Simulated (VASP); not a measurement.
# H10CO6 in VASP: single point with r2SCAN+D3(BJ)

Aim: the single point of H10CO6 with r2SCAN+D3(BJ).

All numbers are computed with VASP 6.6.1; they aren't measurements. Logs are shortened: lines on timing, memory, paths and dates and some standing lists are left out, and cuts for length are marked.

## (1) The cell of the first run

The cell holds a disordered packing, 17 atoms: a = 5.481 Å, b = 5.481 Å, c = 5.481 Å, α = 90.00°, β = 90.00°, γ = 90.00°.

## (2) Single point, r2SCAN+D3(BJ)

File POSCAR:

```
H10CO6
1.0
    5.4814800000      0.0000000000      0.0000000000
    0.0000000000      5.4814800000      0.0000000000
    0.0000000000      0.0000000000      5.4814800000
O H C
6 10 1
Direct
    0.0881696184      0.7842772390      0.7460029043
    0.4987704051      0.0581594752      0.4989528376
    0.3727825332      0.6020636762      0.2625385845
    0.6776089669     -0.0064763531      0.9825083737
    1.0147441932      0.1256412502      0.2446784445
    0.8469792830      0.4607514759      0.4156906529
    0.1737851821      0.9010157841      0.6467596343
   -0.0039040551      0.6815859950      0.6369994965
    0.5547406905      0.1979574859      0.4015338923
    0.4700190460     -0.0739581281      0.3820501033
    0.5385771726      0.5526062304      0.2835365631
    0.3688419916      0.6109481381      0.0830067792
    0.6235724658      0.0512635274      0.8303049541
    0.7977042696     -0.1339054416      0.9354407934
    0.8634894226      0.1328655765      0.1288338186
    1.1585009888      0.3026737305      0.5394346053
    1.0140509497      0.3113940031      0.4052555149
```

File INCAR.step1:

```
ALGO = Normal
EDIFF = 1E-5
ENCUT = 580
GGA = PE
GGA_COMPAT = False
ISMEAR = -1
LASPH = True
LCHARG = False
LREAL = False
LWAVE = True
NBANDS = 39
NELM = 120
PREC = Accurate
SIGMA = 0.02
```

File INCAR.step2:

```
ALGO = Normal
EDIFF = 1E-6
ENCUT = 580
GGA_COMPAT = False
ISIF = 2
ISMEAR = -1
ISTART = 1
IVDW = 12
LASPH = True
LCHARG = False
LMIXTAU = True
LREAL = False
LWAVE = False
METAGGA = R2SCAN
NBANDS = 39
NELM = 120
PREC = Accurate
SIGMA = 0.02
VDW_A1 = 0.49484001
VDW_A2 = 5.73083694
VDW_S6 = 1.0
VDW_S8 = 0.78981345
```

File KPOINTS:

```
k-points
0
Gamma
  1 1 1
```

Potentials or basis: VASP PAW PBE potentials, release 64 (O, H, C).

On the command line:

```console
> cat potpaw_PBE.64/O/POTCAR potpaw_PBE.64/H/POTCAR potpaw_PBE.64/C/POTCAR > POTCAR
> cp INCAR.step1 INCAR
> mpirun -np 1 vasp_gam > vasp.out
> cp INCAR.step2 INCAR
> mpirun -np 1 vasp_gam > vasp.out
```

OUTCAR:

```text
EDIFF = 1E-6
   ENCUT = 580
   ISIF = 2
   ISMEAR = -1
   ISTART = 1
   IVDW = 12
   LASPH = True
   LREAL = False
   METAGGA = R2SCAN
   NELM = 120
   PREC = Accurate
 IVDW          = 12

 ion  position               nearest neighbor table
   1  0.088  0.784  0.746-   7 0.96   8 0.96
   2  0.499  0.058  0.499-  10 0.98   9 0.98
   3  0.373  0.602  0.263-  11 0.96  12 0.99
   4  0.678  0.994  0.983-  13 0.94  14 0.99
   5  0.015  0.126  0.245-  15 1.05  17 1.35
   6  0.847  0.461  0.416-  17 1.23
   7  0.174  0.901  0.647-   1 0.96
   8  0.996  0.682  0.637-   1 0.96
   9  0.555  0.198  0.402-   2 0.98
  10  0.470  0.926  0.382-   2 0.98
  11  0.539  0.553  0.284-   3 0.96
  12  0.369  0.611  0.083-   3 0.99
  13  0.624  0.051  0.830-   4 0.94
  14  0.798  0.866  0.935-   4 0.99
  15  0.863  0.133  0.129-   5 1.05
  16  0.159  0.303  0.539-  17 1.08
  17  0.014  0.311  0.405-  16 1.08   6 1.23   5 1.35

  LATTYP: Found a simple cubic cell.
 ALAT       =     5.4814800000

  Lattice vectors:

 A1 = (   5.4814800000,   0.0000000000,   0.0000000000)
 A2 = (   0.0000000000,   5.4814800000,   0.0000000000)
 A3 = (   0.0000000000,   0.0000000000,   5.4814800000)

Analysis of symmetry for initial positions (statically):
=====================================================================
 Subroutine PRICEL returns:
 Original cell was already a primitive cell.

 Routine SETGRP: Setting up the symmetry group for a
 simple cubic supercell.

 Subroutine GETGRP returns: Found  1 space group operations
 (whereof  1 operations were pure point group operations)
 out of a pool of 48 trial point group operations.

The static configuration has the point symmetry C_1 .

Analysis of symmetry for dynamics (positions and initial velocities):
=====================================================================
 Subroutine PRICEL returns:
 Original cell was already a primitive cell.

 Routine SETGRP: Setting up the symmetry group for a
 simple cubic supercell.

 Subroutine GETGRP returns: Found  1 space group operations
 (whereof  1 operations were pure point group operations)
 out of a pool of 48 trial point group operations.

The dynamic configuration has the point symmetry C_1 .

 Subroutine INISYM returns: Found  1 space group operations
 (whereof  1 operations are pure point group operations),
 and found     1 'primitive' translations

----------------------------------------------------------------------------------------

                                     Primitive cell

  volume of cell :     164.7000

  direct lattice vectors                    reciprocal lattice vectors
     5.481480000  0.000000000  0.000000000     0.182432482  0.000000000  0.000000000
     0.000000000  5.481480000  0.000000000     0.000000000  0.182432482  0.000000000
     0.000000000  0.000000000  5.481480000     0.000000000  0.000000000  0.182432482

  length of vectors
     5.481480000  5.481480000  5.481480000     0.182432482  0.182432482  0.182432482

  position of ions in fractional coordinates (direct lattice)
     0.088169618  0.784277239  0.746002904
     0.498770405  0.058159475  0.498952838
     0.372782533  0.602063676  0.262538584
     0.677608967  0.993523647  0.982508374
     0.014744193  0.125641250  0.244678445
     0.846979283  0.460751476  0.415690653
     0.173785182  0.901015784  0.646759634
     0.996095945  0.681585995  0.636999497
     0.554740690  0.197957486  0.401533892
     0.470019046  0.926041872  0.382050103
     0.538577173  0.552606230  0.283536563
     0.368841992  0.610948138  0.083006779
     0.623572466  0.051263527  0.830304954
     0.797704270  0.866094558  0.935440793
     0.863489423  0.132865577  0.128833819
     0.158500989  0.302673730  0.539434605
     0.014050950  0.311394003  0.405255515

  ion indices of the primitive-cell ions
   primitive index   ion index
                 1           1
                 2           2
                 3           3
                 4           4
                 5           5
                 6           6
                 7           7
                 8           8
                 9           9
                10          10
                11          11
                12          12
                13          13
                14          14
                15          15
                16          16
                17          17

----------------------------------------------------------------------------------------

 KPOINTS: k-points

Automatic generation of k-mesh.
 Grid dimensions read from file:
 generate k-points for:    1    1    1

 Generating k-lattice:

  Cartesian coordinates                     Fractional coordinates (reciprocal lattice)
     0.182432482  0.000000000  0.000000000     1.000000000  0.000000000  0.000000000
     0.000000000  0.182432482  0.000000000     0.000000000  1.000000000  0.000000000
     0.000000000  0.000000000  0.182432482     0.000000000  0.000000000  1.000000000

  Length of vectors
     0.182432482  0.182432482  0.182432482

  Shift w.r.t. Gamma in fractional coordinates (k-lattice)
     0.000000000  0.000000000  0.000000000

 Subroutine IBZKPT returns following result:
 ===========================================

 Found      1 irreducible k-points:

 Following reciprocal coordinates:
            Coordinates               Weight
  0.000000  0.000000  0.000000      1.000000
   k-points           NKPTS =      1   k-points in BZ     NKDIM =      1   number of bands    NBANDS=     39
   number of dos      NEDOS =    301   number of ions     NIONS =     17
   total plane-waves  NPLWV = 110592
   dimension x,y,z NGX =    48 NGY =   48 NGZ =   48
   dimension x,y,z NGXF=    96 NGYF=   96 NGZF=   96
   ions per type =               6  10   1
   NGX,Y,Z   is equivalent  to a cutoff of  14.56, 14.56, 14.56 a.u.
   NGXF,Y,Z  is equivalent  to a cutoff of  29.12, 29.12, 29.12 a.u.
 SYSTEM =  unknown system
   PREC   = accura    normal or accurate (medium, high low for compatibility)
   ISTART =      1    job   : 0-new  1-cont  2-samecut
   ICHARG =      0    charge: 1-file 2-atom 10-const
   ISPIN  =      1    spin polarized calculation?
   LNONCOLLINEAR =      F non collinear calculations
   LSORBIT =      F    spin-orbit coupling
   LASPH  =      T    aspherical Exc in radial PAW
   ENCUT  =  580.0 eV  42.63 Ry    6.53 a.u.  10.76 10.76 10.76*2*pi/ulx,y,z
   NELM   =    120;   NELMIN=  2; NELMDL=  0     # of ELM steps
   EDIFF  = 0.1E-05   stopping-criterion for ELM
   LREAL  =      F    real-space projection
   EDIFFG = 0.1E-04   stopping-criterion for IOM
   NSW    =      0    number of steps for IOM
   IBRION =     -1    ionic relax: 0-MD 1-quasi-New 2-CG
   NFREE  =      0    steps in history (QN), initial steepest desc. (CG)
   ISIF   =      2    stress and relaxation
   ISYM   =      2    0-nonsym 1-usesym 2-fastsym
   POTIM  = 0.5000    time-step for ionic-motion
   TEBEG  =    0.0;   TEEND  =   0.0 temperature during run
   PSTRESS=    0.0 pullay stress
   NELECT =      50.0000    total number of electrons
   NUPDOWN=      -1.0000    fix difference up-down
   EMIN   =  10.00;   EMAX   =-10.00  energy-range for DOS
   EFERMI =   0.00;   METHOD = LEGACY
   ISMEAR =    -1;   SIGMA  =   0.02  broadening in eV -4-tet -1-fermi 0-gaus
   EFERMI_NEDOS =   21; number of points for ismear=-14 and -15
   IALGO  =     38    algorithm
   IMIX   =      4    mixing-type and parameters
     AMIX     =   0.40;   BMIX     =  1.00
     AMIX_MAG =   1.60;   BMIX_MAG =  1.00
  volume/ion in A,a.u.               =       9.69        65.38
  Fermi-wavevector in a.u.,A,eV,Ry     =   1.100273  2.079214 16.471213  1.210600
  Thomas-Fermi vector in A             =   2.236681
   LORBIT       =      0    0 simple, 1 ext, 2 COOP (PROOUT), +10 PAW based schemes
   METAGGA = R2SCAN    functional components
   LHFCALC =     F    Hartree Fock is set to
   AEXX    =    0.0000 exact exchange contribution
   IVDW    =    12    specifies the selected vdW correction
   LEPSILON=     F    determine dielectric tensor
   LRPA    =     F    only Hartree local field effects (RPA)
 non-spin polarized calculation
  energy-cutoff  :      580.00
  volume of cell :      164.70
 maximum number of plane-waves:      2593
 NGX is ok and might be reduce to    42

 number of electron      50.0000002 magnetization

 Free energy of the ion-electron system (eV)
  ---------------------------------------------------
  ext. energy  EPLUGINS =         0.00000000
  ---------------------------------------------------
  free energy    TOTEN  =       -95.93854709 eV

  energy without entropy =      -95.93854709  energy(sigma->0) =      -95.93854709

 E-fermi :  -3.0651     XC(G=0):  -7.6363

 val. band max:       -3.6053653290   @ k =   0.0000   0.0000   0.0000
 cond. band min:       2.3770796757   @ k =   0.0000   0.0000   0.0000
 fundamental gap:      5.9824450047
 Fermi energy:        -3.0650934441

 k-point     1 :       0.0000    0.0000    0.0000
  band No.  band energies     occupation
      1     -25.3937      2.00000
      2     -23.6383      2.00000
      3     -23.2427      2.00000
      4     -22.9776      2.00000
      5     -22.7519      2.00000
      6     -22.6953      2.00000
      7     -13.1967      2.00000
      8     -10.4043      2.00000
      9     -10.1402      2.00000
     10      -9.8491      2.00000
     11      -9.7084      2.00000
     12      -9.4885      2.00000
     13      -8.7861      2.00000
     14      -7.6650      2.00000
     15      -7.4710      2.00000
     16      -6.5013      2.00000
     17      -6.2851      2.00000
     18      -5.9472      2.00000
     19      -5.3890      2.00000
     20      -4.5552      2.00000
     21      -4.5476      2.00000
     22      -4.2059      2.00000
     23      -4.0491      2.00000
     24      -3.8102      2.00000
     25      -3.6054      2.00000
     26       2.3771      0.00000
     27       2.4366      0.00000
     28       6.0693      0.00000
     29       6.5200      0.00000
     30       6.6773      0.00000
     31       7.1148      0.00000
     32       7.8048      0.00000
     33       7.8753      0.00000
     34       8.0060      0.00000
     35       8.4672      0.00000
     36       9.2645      0.00000
     37       9.7342      0.00000
 [bands above 37 left out]

------------------------ aborting loop because EDIFF is reached ----------------------------------------

 Edisp (eV)   -0.34519

 E8    (eV) :    -0.0522

  FORCE on cell =-STRESS in cart. coord.  units (eV):
  Direction    XX          YY          ZZ          XY          YZ          ZX
  --------------------------------------------------------------------------------------
  -------------------------------------------------------------------------------------
  Total       0.72955    -2.09435    -0.50186    -0.79593    -1.45919     1.02129
  in kB       7.09693   -20.37351    -4.88201    -7.74265   -14.19478     9.93496
  external pressure =       -6.05 kB  Pullay stress =        0.00 kB

 VOLUME and BASIS-vectors are now :
 -----------------------------------------------------------------------------
  energy-cutoff  :      580.00
  volume of cell :      164.70
      direct lattice vectors                 reciprocal lattice vectors
     5.481480000  0.000000000  0.000000000     0.182432482  0.000000000  0.000000000
     0.000000000  5.481480000  0.000000000     0.000000000  0.182432482  0.000000000
     0.000000000  0.000000000  5.481480000     0.000000000  0.000000000  0.182432482

 POSITION                                       TOTAL-FORCE (eV/Angst)
 -----------------------------------------------------------------------------------
      0.48330      4.29900      4.08920        -0.029848     -0.165272      0.829443
      2.73400      0.31880      2.73500         0.109095      0.447656     -0.215397
      2.04340      3.30020      1.43910        -0.239384      0.267972     -1.459914
      3.71430      5.44598      5.38560         1.003629     -1.199158      1.075464
      0.08082      0.68870      1.34120         0.273246      1.757303      0.890221
      4.64270      2.52560      2.27860        -0.141327      0.395142      0.283133
      0.95260      4.93890      3.54520         0.169796      0.061539     -0.217391
      5.46008      3.73610      3.49170        -0.141959     -0.106610     -0.599120
      3.04080      1.08510      2.20100        -0.309063     -0.746881      0.555793
      2.57640      5.07608      2.09420        -0.048592      0.092567      0.096838
      2.95220      3.02910      1.55420         1.020817     -0.190017      0.577951
      2.02180      3.34890      0.45500        -0.642535      0.325940      0.667910
      3.41810      0.28100      4.55130        -0.750401      0.519237     -1.724177
      4.37260      4.74748      5.12760        -0.231682      0.708888      0.090069
      4.73320      0.72830      0.70620         0.589685     -0.448381      0.465075
      0.86882      1.65910      2.95690         0.474151      0.005257      0.111902
      0.07702      1.70690      2.22140        -1.105628     -1.725182     -1.427799
 -----------------------------------------------------------------------------------
    total drift:                                0.001765     -0.000358     -0.003464

  FREE ENERGIE OF THE ION-ELECTRON SYSTEM (eV)
  ---------------------------------------------------
  free  energy   TOTEN  =       -96.2837346581 eV

  energy  without entropy=      -96.2837346581  energy(sigma->0) =      -96.28373466
```

It took 2.9 min on 1 thread of Intel Xeon 8481C, shared host; peak memory 0.32 GiB.

What came out:

```yaml
Free_energy: -96.2837 eV
Pressure: -0.6 GPa
Largest_force: 2.497 eV/Å
Dispersion_energy_per_atom: -0.020 eV
```

Forces in eV/Å, atoms in the order of the input:
```
O   -0.030 -0.165  0.829
O    0.109  0.448 -0.215
O   -0.239  0.268 -1.460
O    1.004 -1.199  1.075
O    0.273  1.757  0.890
O   -0.141  0.395  0.283
H    0.170  0.062 -0.217
H   -0.142 -0.107 -0.599
H   -0.309 -0.747  0.556
H   -0.049  0.093  0.097
H    1.021 -0.190  0.578
H   -0.643  0.326  0.668
H   -0.750  0.519 -1.724
H   -0.232  0.709  0.090
H    0.590 -0.448  0.465
H    0.474  0.005  0.112
C   -1.106 -1.725 -1.428
```

Stress tensor (GPa, compression positive):
```
 0.71 -0.77  0.99
-0.77 -2.04 -1.42
 0.99 -1.42 -0.49
```

Levels at points of the mesh, in eV from the Fermi level:
```tsv
k point	band 21	band 22	band 23	band 24	band 25	band 26	band 27	band 28	band 29	band 30
(0.00, 0.00, 0.00)	-1.48	-1.14	-0.98	-0.75	-0.54	5.44	5.50	9.13	9.59	9.74
```

Caveat: the k points lie up to 1.15 Å⁻¹ apart, too coarse for converged energies, forces and pressures; the PAW data sets were made with another functional, which shifts forces and pressure a little.
